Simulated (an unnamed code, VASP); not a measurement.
## One calculation of Ba2Ir, two programs

```
CELL_PARAMETERS angstrom
5.38487 0.00000 0.00000
-2.69244 4.66343 0.00000
0.00000 0.00000 3.38671
ATOMIC_POSITIONS crystal
Ba 0.33333 0.66667 0.50000
Ba 0.66667 0.33333 0.50000
Ir 0.00000 0.00000 0.00000
```

Alike in both runs: functional PBE; k mesh 12 × 12 × 14; occupations gaussian, width 0.1 eV; no spin polarisation.

The unnamed code relaxed the structure, and its values are those at the end. VASP's run is a single point on that final structure, the one shown.

```csv
,VASP,unnamed code
version,VASP 6.6.1,unnamed code
potentials or method,"VASP PAW PBE potentials, release 64 (Ba_sv, Ir)","scalar-relativistic, plane waves, PAW"
plane-wave cutoff (eV),520,420
valence electrons in the cell,29,37
```

The unnamed code gave:

```
gap on the k mesh at the Fermi level (eV) : none
pressure (GPa)                            : 0.0
```

**Question.** Which values does VASP return?

**Answer.** gap on the k mesh at the Fermi level (eV): none; pressure (GPa): 2.1.

A gap of «none» marks a metal or a gap that the smearing closes. VASP's potentials hold 29 valence electrons a cell and the unnamed code's 37, so a difference there can come from the potentials and not from the codes.

Neither program's run includes spin-orbit coupling.

Run times:

|  | unnamed code | VASP |
| --- | --- | --- |
| wall time | 67 s | not given |
| run on | 1 thread | 1 core |
| processor | Arm Neoverse V2 | Intel Xeon 6975P-C (Granite Rapids) |
| launch command | `dft run input.yaml --threads 1 --pin off --max-ram 2560MiB --backend cpu --events-out ev --progress --plain --runs-dir out` | `mpirun -np 1 vasp_std > vasp.out` |

Each run was timed once on a host shared with other jobs, which can slow it. The unnamed code's time covers its whole relaxation, of 4 steps. The unnamed code was a development build.
